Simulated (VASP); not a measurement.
K2S:

```xyz
3
Lattice="0.0000 3.6313 3.6313 3.6313 0.0000 3.6313 3.6313 3.6313 0.0000" Properties=species:S:1:pos:R:3 pbc="T T T"
K     1.8156    1.8156    1.8156
K     5.4469    5.4469    5.4469
S     0.0000    0.0000    0.0000
```

This cell differs from its parent crystal: volume scaled by 0.94.

Base run:

- Program: VASP 6.6.1
- Functional: PBE
- Potentials or basis: VASP PAW PBE potentials, release 64 (K_sv, S)
- Cutoff: 500 eV
- k mesh: 6 × 6 × 6
- Occupations: fermi-dirac, width 0.05 eV
- Spin: no spin polarisation

Its results: band gap on the k mesh 2.53 eV, indirect (least direct gap 2.78 eV); pressure 1.8 GPa.

Problem. The run is repeated on the same cell with these changes: functional from PBE to PBEsol. What comes out?

Solution. Band gap on the k mesh 2.42 eV, indirect (least direct gap 2.68 eV); pressure 0.7 GPa.

PBEsol binds more tightly than PBE, so the same cell stands under less pressure.

Caveats: the PAW data sets were made with another functional, which shifts forces and pressure a little (some runs).

A k mesh can miss the band edges.

Wall time of the runs with 3 atoms in the input: PBE single point, 19 s on one MPI rank of Intel Xeon 6975P-C (Granite Rapids); PBEsol single point, 49 s on one MPI rank of Intel Xeon 8259CL. Launch command: `mpirun -np 1 vasp_std > vasp.out`. Each time covers all that its run computed. The hosts were shared, so the times are rough.
